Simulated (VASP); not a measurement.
# MnHg (Pm-3m) in VASP: a series of runs

MnHg is run at these levels: PBEsol; tasks: single point.

All numbers are computed with VASP 6.6.1; they aren't measurements. Logs are shortened: lines on timing, memory, paths and dates and some standing lists are left out, and cuts for length are marked.

**1. The cell of the first run**

The structure is cubic, space group Pm-3m (No. 221). Conventional cell: a = 3.259 Å, b = 3.259 Å, c = 3.259 Å, α = 90.00°, β = 90.00°, γ = 90.00°. Mn (site symmetry m-3m) has 8 Hg at 2.82 Å and 6 Mn at 3.26 Å within 3.7 Å. Within 3.7 Å of Hg (site symmetry m-3m) lie 8 Mn at 2.82 Å and 6 Hg at 3.26 Å.

**2. Single point, PBEsol, collinear spin, ferromagnetic start**

Contents of INCAR:

```
SYSTEM = MnHg
  PREC = Accurate
  ENCUT = 500
  EDIFF = 1E-6
  ISMEAR = -1
  SIGMA = 0.05
  LREAL = .FALSE.
  LASPH = .TRUE.
  NELM = 200
  ALGO = Normal
  ISIF = 2
  LWAVE = .FALSE.
  LCHARG = .TRUE.
  ISPIN = 2
  MAGMOM = 2.8 0
  LORBIT = 11
  LMAXMIX = 4
  GGA = PS
  LELF = .TRUE.
  LVHAR = .TRUE.
  NBANDS = 24
  GGA_COMPAT = .FALSE.
```

Contents of KPOINTS:

```
Automatic mesh
0
G
  9 9 9
  0 0 0
```

Contents of POSCAR:

```
MnHg
1.0
    3.2588027028      0.0000000000      0.0000000000
    0.0000000000      3.2588027028      0.0000000000
    0.0000000000      0.0000000000      3.2588027028
Mn Hg
1 1
Direct
    0.5000000000      0.5000000000      0.5000000000
    0.0000000000      0.0000000000      0.0000000000
```

Potentials or basis: VASP PAW PBE potentials, release 64 (Mn_pv, Hg).

Started as:

```
> cat potpaw_PBE.64/Mn_pv/POTCAR potpaw_PBE.64/Hg/POTCAR > POTCAR
> mpirun -np 1 vasp_std > vasp.out
```

OUTCAR:

```text
SYSTEM = MnHg
   PREC = Accurate
   ENCUT = 500
   EDIFF = 1E-6
   ISMEAR = -1
   LREAL = .FALSE.
   LASPH = .TRUE.
   NELM = 200
   ISIF = 2
   ISPIN = 2
   LORBIT = 11
   GGA = PS

 ion  position               nearest neighbor table
   1  0.500  0.500  0.500-   2 2.82   2 2.82   2 2.82   2 2.82   2 2.82   2 2.82   2 2.82   2 2.82

   2  0.000  0.000  0.000-   1 2.82   1 2.82   1 2.82   1 2.82   1 2.82   1 2.82   1 2.82   1 2.82

  LATTYP: Found a simple cubic cell.
 ALAT       =     3.2588027028

  Lattice vectors:

 A1 = (   3.2588027028,   0.0000000000,   0.0000000000)
 A2 = (   0.0000000000,   3.2588027028,   0.0000000000)
 A3 = (   0.0000000000,   0.0000000000,   3.2588027028)

Analysis of symmetry for initial positions (statically):
=====================================================================
 Subroutine PRICEL returns:
 Original cell was already a primitive cell.

 Routine SETGRP: Setting up the symmetry group for a
 simple cubic supercell.

 Subroutine GETGRP returns: Found 48 space group operations
 (whereof 48 operations were pure point group operations)
 out of a pool of 48 trial point group operations.

The static configuration has the point symmetry O_h .

Analysis of symmetry for dynamics (positions and initial velocities):
=====================================================================
 Subroutine PRICEL returns:
 Original cell was already a primitive cell.

 Routine SETGRP: Setting up the symmetry group for a
 simple cubic supercell.

 Subroutine GETGRP returns: Found 48 space group operations
 (whereof 48 operations were pure point group operations)
 out of a pool of 48 trial point group operations.

The dynamic configuration has the point symmetry O_h .

Analysis of structural, dynamic, and magnetic symmetry:
=====================================================================
 Subroutine PRICEL returns:
 Original cell was already a primitive cell.

 Routine SETGRP: Setting up the symmetry group for a
 simple cubic supercell.

 Subroutine GETGRP returns: Found 48 space group operations
 (whereof 48 operations were pure point group operations)
 out of a pool of 48 trial point group operations.

The overall configuration has the point symmetry O_h .

 Subroutine INISYM returns: Found 48 space group operations
 (whereof 48 operations are pure point group operations),
 and found     1 'primitive' translations

----------------------------------------------------------------------------------------

                                     Primitive cell

  volume of cell :      34.6078

  direct lattice vectors                    reciprocal lattice vectors
     3.258802703  0.000000000  0.000000000     0.306861167  0.000000000  0.000000000
     0.000000000  3.258802703  0.000000000     0.000000000  0.306861167  0.000000000
     0.000000000  0.000000000  3.258802703     0.000000000  0.000000000  0.306861167

  length of vectors
     3.258802703  3.258802703  3.258802703     0.306861167  0.306861167  0.306861167

  position of ions in fractional coordinates (direct lattice)
     0.500000000  0.500000000  0.500000000
     0.000000000  0.000000000  0.000000000

  ion indices of the primitive-cell ions
   primitive index   ion index
                 1           1
                 2           2

----------------------------------------------------------------------------------------

 KPOINTS: Automatic mesh

Automatic generation of k-mesh.
 Grid dimensions read from file:
 generate k-points for:    9    9    9

 Generating k-lattice:

  Cartesian coordinates                     Fractional coordinates (reciprocal lattice)
     0.034095685  0.000000000  0.000000000     0.111111111  0.000000000  0.000000000
     0.000000000  0.034095685  0.000000000     0.000000000  0.111111111  0.000000000
     0.000000000  0.000000000  0.034095685     0.000000000  0.000000000  0.111111111

  Length of vectors
     0.034095685  0.034095685  0.034095685

  Shift w.r.t. Gamma in fractional coordinates (k-lattice)
     0.000000000  0.000000000  0.000000000

 Subroutine IBZKPT returns following result:
 ===========================================

 Found     35 irreducible k-points:

 Following reciprocal coordinates:
            Coordinates               Weight
  0.000000  0.000000  0.000000      1.000000
  0.111111  0.000000  0.000000      6.000000
  0.222222  0.000000  0.000000      6.000000
  0.333333  0.000000  0.000000      6.000000
  0.444444  0.000000  0.000000      6.000000
  0.111111  0.111111  0.000000     12.000000
[... 16 lines left out ...]
  0.333333  0.333333  0.111111     24.000000
  0.444444  0.333333  0.111111     48.000000
 [... further k-points ...]
   k-points           NKPTS =     35   k-points in BZ     NKDIM =     35   number of bands    NBANDS=     24
   number of dos      NEDOS =    301   number of ions     NIONS =      2
   total plane-waves  NPLWV =  13824
   dimension x,y,z NGX =    24 NGY =   24 NGZ =   24
   dimension x,y,z NGXF=    48 NGYF=   48 NGZF=   48
   ions per type =               1   1
   NGX,Y,Z   is equivalent  to a cutoff of  12.24, 12.24, 12.24 a.u.
   NGXF,Y,Z  is equivalent  to a cutoff of  24.49, 24.49, 24.49 a.u.
 SYSTEM =  MnHg
   PREC   = accura    normal or accurate (medium, high low for compatibility)
   ISTART =      0    job   : 0-new  1-cont  2-samecut
   ICHARG =      2    charge: 1-file 2-atom 10-const
   ISPIN  =      2    spin polarized calculation?
   LNONCOLLINEAR =      F non collinear calculations
   LSORBIT =      F    spin-orbit coupling
   LASPH  =      T    aspherical Exc in radial PAW
   ENCUT  =  500.0 eV  36.75 Ry    6.06 a.u.   5.94  5.94  5.94*2*pi/ulx,y,z
   NELM   =    200;   NELMIN=  2; NELMDL= -5     # of ELM steps
   EDIFF  = 0.1E-05   stopping-criterion for ELM
   LREAL  =      F    real-space projection
   EDIFFG = 0.1E-04   stopping-criterion for IOM
   NSW    =      0    number of steps for IOM
   IBRION =     -1    ionic relax: 0-MD 1-quasi-New 2-CG
   NFREE  =      0    steps in history (QN), initial steepest desc. (CG)
   ISIF   =      2    stress and relaxation
   ISYM   =      2    0-nonsym 1-usesym 2-fastsym
   POTIM  = 0.5000    time-step for ionic-motion
   TEBEG  =    0.0;   TEEND  =   0.0 temperature during run
   PSTRESS=    0.0 pullay stress
   NELECT =      25.0000    total number of electrons
   NUPDOWN=      -1.0000    fix difference up-down
   EMIN   =  10.00;   EMAX   =-10.00  energy-range for DOS
   EFERMI =   0.00;   METHOD = LEGACY
   ISMEAR =    -1;   SIGMA  =   0.05  broadening in eV -4-tet -1-fermi 0-gaus
   EFERMI_NEDOS =   21; number of points for ismear=-14 and -15
   IALGO  =     38    algorithm
   IMIX   =      4    mixing-type and parameters
     AMIX     =   0.40;   BMIX     =  1.00
     AMIX_MAG =   1.60;   BMIX_MAG =  1.00
  volume/ion in A,a.u.               =      17.30       116.77
  Fermi-wavevector in a.u.,A,eV,Ry     =   1.468915  2.775847 29.357458  2.157712
  Thomas-Fermi vector in A             =   2.584356
   LORBIT       =     11    0 simple, 1 ext, 2 COOP (PROOUT), +10 PAW based schemes
   GGA     = PS    functional components
   LHFCALC =     F    Hartree Fock is set to
   AEXX    =    0.0000 exact exchange contribution
   IVDW    =     0    specifies the selected vdW correction
   LEPSILON=     F    determine dielectric tensor
   LRPA    =     F    only Hartree local field effects (RPA)
 spin polarized calculation
  energy-cutoff  :      500.00
  volume of cell :       34.61
 maximum number of plane-waves:       897
 NGX is ok and might be reduce to    24

 number of electron      25.0000016 magnetization       3.7591036

 Free energy of the ion-electron system (eV)
  ---------------------------------------------------
  ext. energy  EPLUGINS =         0.00000000
  ---------------------------------------------------
  free energy    TOTEN  =        -9.57654416 eV

  energy without entropy =       -9.56096519  energy(sigma->0) =       -9.56875468

 E-fermi :   5.7870     XC(G=0): -12.1203

 val. band max:        5.7854700702   @ k =   0.3333   0.2222   0.1111
 cond. band min:       5.8061487319   @ k =   0.3333   0.1111   0.0000
 fundamental gap:      0.0206786618
 Fermi energy:         5.7869573751

 spin component 1

 k-point     1 :       0.0000    0.0000    0.0000
  band No.  band energies     occupation
      1     -44.0292      1.00000
      2     -44.0292      1.00000
      3     -44.0292      1.00000
      4      -4.2339      1.00000
      5      -2.6644      1.00000
      6      -2.6644      1.00000
[... 16 lines left out ...]
     23      23.1225      0.00000
     24      27.6126      0.00000

 k-point     2 :       0.1111    0.0000    0.0000
  band No.  band energies     occupation
      1     -44.0317      1.00000
      2     -44.0290      1.00000
      3     -44.0290      1.00000
      4      -4.0343      1.00000
      5      -2.6277      1.00000
      6      -2.5643      1.00000
[... 16 lines left out ...]
     23      23.1041      0.00000
     24      25.2037      0.00000

 k-point     3 :       0.2222    0.0000    0.0000
  band No.  band energies     occupation
      1     -44.0379      1.00000
      2     -44.0286      1.00000
      3     -44.0286      1.00000
      4      -3.5014      1.00000
      5      -2.5318      1.00000
      6      -2.2372      1.00000
[... 16 lines left out ...]
     23      22.2386      0.00000
     24      22.5013      0.00000
[... 514 lines left out ...]
 k-point    23 :       0.3333    0.3333    0.1111
  band No.  band energies     occupation
      1     -44.0434      1.00000
      2     -44.0430      1.00000
      3     -44.0293      1.00000
      4      -2.5286      1.00000
      5      -2.2836      1.00000
      6      -1.8461      1.00000
[... 16 lines left out ...]
     23      24.4941      0.00000
     24      25.0884      0.00000

 k-point    24 :       0.4444    0.3333    0.1111
  band No.  band energies     occupation
      1     -44.0476      1.00000
      2     -44.0427      1.00000
      3     -44.0290      1.00000
      4      -2.6402      1.00000
      5      -2.2750      1.00000
      6      -1.9322      1.00000
[... 16 lines left out ...]
     23      24.1217      0.00000
     24      26.4162      0.00000

 [... further k-points ...]

 spin component 2

 k-point     1 :       0.0000    0.0000    0.0000
  band No.  band energies     occupation
      1     -40.1663      1.00000
      2     -40.1663      1.00000
      3     -40.1663      1.00000
      4      -3.9845      1.00000
      5      -2.6310      1.00000
      6      -2.6310      1.00000
[... 16 lines left out ...]
     23      23.2326      0.00000
     24      28.4942      0.00000

 k-point     2 :       0.1111    0.0000    0.0000
  band No.  band energies     occupation
      1     -40.1693      1.00000
      2     -40.1661      1.00000
      3     -40.1661      1.00000
      4      -3.7877      1.00000
      5      -2.6023      1.00000
      6      -2.5298      1.00000
[... 16 lines left out ...]
     23      23.2797      0.00000
     24      25.7931      0.00000

 k-point     3 :       0.2222    0.0000    0.0000
  band No.  band energies     occupation
      1     -40.1771      1.00000
      2     -40.1656      1.00000
      3     -40.1656      1.00000
      4      -3.2887      1.00000
      5      -2.5283      1.00000
      6      -2.1701      1.00000
[... 16 lines left out ...]
     23      22.7603      0.00000
     24      23.1045      0.00000
[... 514 lines left out ...]
 k-point    23 :       0.3333    0.3333    0.1111
  band No.  band energies     occupation
      1     -40.1837      1.00000
      2     -40.1832      1.00000
      3     -40.1664      1.00000
      4      -2.3993      1.00000
      5      -2.2535      1.00000
      6      -1.7519      1.00000
[... 16 lines left out ...]
     23      24.8829      0.00000
     24      25.4948      0.00000

 k-point    24 :       0.4444    0.3333    0.1111
  band No.  band energies     occupation
      1     -40.1889      1.00000
      2     -40.1828      1.00000
      3     -40.1659      1.00000
      4      -2.5123      1.00000
      5      -2.2378      1.00000
      6      -1.8456      1.00000
[... 16 lines left out ...]
     23      24.6544      0.00000
     24      26.9638      0.00000

 [... further k-points ...]

------------------------ aborting loop because EDIFF is reached ----------------------------------------

  FORCE on cell =-STRESS in cart. coord.  units (eV):
  Direction    XX          YY          ZZ          XY          YZ          ZX
  --------------------------------------------------------------------------------------
  -------------------------------------------------------------------------------------
  Total       -0.1708002     -0.1708002     -0.1708002      0.0000000      0.0000000     -0.0000000
  in kB       -7.9072354     -7.9072354     -7.9072354      0.0000000      0.0000000     -0.0000000
  external PRESSURE =      -7.9072354 kB  Pullay stress =       0.0000000 kB

 VOLUME and BASIS-vectors are now :
 -----------------------------------------------------------------------------
  energy-cutoff  :      500.00
  volume of cell :       34.61
      direct lattice vectors                 reciprocal lattice vectors
     3.258802703  0.000000000  0.000000000     0.306861167  0.000000000  0.000000000
     0.000000000  3.258802703  0.000000000     0.000000000  0.306861167  0.000000000
     0.000000000  0.000000000  3.258802703     0.000000000  0.000000000  0.306861167

 POSITION                                       TOTAL-FORCE (eV/Angst)
 -----------------------------------------------------------------------------------
      1.62940      1.62940      1.62940         0.000000      0.000000      0.000000
      0.00000      0.00000      0.00000         0.000000      0.000000      0.000000
 -----------------------------------------------------------------------------------
    total drift:                                0.000000      0.000000     -0.000000

  FREE ENERGIE OF THE ION-ELECTRON SYSTEM (eV)
  ---------------------------------------------------
  free  energy   TOTEN  =        -9.5765441646 eV

  energy  without entropy=       -9.5609651943  energy(sigma->0) =       -9.56875468

 total charge

# of ion       s       p       d       tot
------------------------------------------
    1        0.258   6.190   5.004  11.453
    2        0.819   0.555   9.251  10.625
--------------------------------------------------
tot          1.077   6.745  14.255  22.077

 magnetization (x)

# of ion       s       p       d       tot
------------------------------------------
    1        0.023   0.013   3.653   3.688
    2       -0.046  -0.059   0.047  -0.057
--------------------------------------------------
tot         -0.023  -0.046   3.700   3.631
```

It took 50 s on 1 thread of Intel Xeon 8481C, shared host; peak memory 0.17 GiB.

What came out:

```yaml
Free_energy: -9.5765 eV
Pressure: -0.8 GPa
Net_moment: 3.76 μB per cell
Site_moments: Mn +3.69; Hg -0.06 μB
Valence_electrons_inside_the_program's_atomic_spheres: Mn 11.45; Hg 10.62
```

Caveat: the PAW data sets were made with another functional, which shifts forces and pressure a little; spin-orbit coupling is left out, which moves the levels of the heavy elements.

**3. Single point, PBEsol, collinear spin, ferromagnetic start**

This run uses another cell than the first one, of 17.85 Å³/atom.

Contents of INCAR:

```
PREC = Accurate ; ENCUT = 500
EDIFF = 1E-6 ; ISMEAR = -1
SIGMA = 0.05 ; LREAL = F
LASPH = T ; NELM = 200
ALGO = Normal ; ISIF = 2
LWAVE = F ; LCHARG = T
ISPIN = 2 ; MAGMOM = 2.8 0
LORBIT = 11 ; LMAXMIX = 4
GGA = PS ; LELF = T
LVHAR = T ; NBANDS = 24
GGA_COMPAT = F
```

Contents of KPOINTS:

```
Automatic mesh
0
Gamma
  9 9 9
```

Contents of POSCAR:

```
MnHg
1.0
    3.2927510075      0.0000000000      0.0000000000
    0.0000000000      3.2927510075      0.0000000000
    0.0000000000      0.0000000000      3.2927510075
Mn Hg
1 1
Direct
    0.5000000000      0.5000000000      0.5000000000
    0.0000000000      0.0000000000      0.0000000000
```

Potentials or basis: VASP PAW PBE potentials, release 64 (Mn_pv, Hg).

Started as:

```
> cat potpaw_PBE.64/Mn_pv/POTCAR potpaw_PBE.64/Hg/POTCAR > POTCAR
> mpirun -np 1 vasp_std > vasp.out
```

Run time: 51 s. Hardware: 1 thread of Intel Xeon 8481C, shared host; peak memory 0.18 GiB.

The run converged. Its results:

| Item | Value |
| --- | --- |
| Free energy | -9.5620 eV |
| Pressure | -3.6 GPa |
| Net moment | 3.79 μB per cell |
| Site moments | Mn +3.73; Hg -0.06 μB |
| Valence electrons inside the program's atomic spheres | Mn 11.42; Hg 10.59 |

Levels at points of the mesh, in eV from the Fermi level:
Spin up:
```tsv
k point	band 11	band 12	band 13	band 14	band 15	band 16	band 17	band 18
(0.00, 0.00, 0.00)	-2.83	-1.95	-1.95	-1.95	4.92	4.92	4.92	8.86
```
Spin down:
```tsv
k point	band 9	band 10	band 11	band 12	band 13	band 14
(0.00, 0.00, 0.00)	-7.07	0.27	0.27	1.51	1.51	1.51
```

Caveat: the cell stands under tension; the PAW data sets were made with another functional, which shifts forces and pressure a little; spin-orbit coupling is left out, which moves the levels of the heavy elements.
